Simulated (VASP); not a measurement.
Write the native input for VASP 6.6.1 that does the following.

```
Task                   : single point
Functional             : PBE
Potentials or basis    : VASP PAW PBE potentials, release 64 (K_sv, Rb_sv, F)
Cutoff                 : 520 eV
k mesh                 : 6 × 6 × 6
Occupations            : gaussian, width 0.01 eV
Spin                   : no spin polarisation
Dipole correction      : no
Further INCAR settings : ALGO = Normal; EDIFF = 1e-06; NBANDS = 24
```

The structure of KRbF2 lies in POSCAR:

```
KRbF2
1.0
    1.9319927524      1.1154365357      6.3250400370
   -1.9319927524      1.1154365357      6.3250400370
    0.0000000000     -2.2308730714      6.3250400370
K Rb F
1 1 2
Direct
    1.0000000000      0.0000000000      0.0000000000
    0.5000000000      0.5000000000      0.5000000000
    0.2543184339      0.2543184339      0.2543184339
    0.7456815661      0.7456815661      0.7456815661
```

One way to write it, as run:

INCAR

```
  PREC = Accurate
  ENCUT = 520
  EDIFF = 1E-6
  ISMEAR = 0
  SIGMA = 0.01
  LREAL = False
  LASPH = True
  NELM = 100
  ALGO = Normal
  ISIF = 2
  LWAVE = False
  LCHARG = True
  GGA = PE
  LELF = True
  LVHAR = True
  NBANDS = 24
```

KPOINTS

```
regular mesh
0
Gamma
  6 6 6
```

Potentials or basis: VASP PAW PBE potentials, release 64 (K_sv, Rb_sv, F).

The run is started by

```console
$ cat potpaw_PBE.64/K_sv/POTCAR potpaw_PBE.64/Rb_sv/POTCAR potpaw_PBE.64/F/POTCAR > POTCAR
$ mpirun -np 1 vasp_std > vasp.out
```

It gave:

| Property | Result |
| --- | --- |
| Pressure | 1.9 GPa |
| Largest force | 0.027 eV/Å |
| Band gap on the k mesh | 6.01 eV |

It took 4 min on 1 thread of Intel(R) Xeon(R) Platinum 8488C (Sapphire Rapids), with other jobs on the host, peak memory 0.37 GiB.
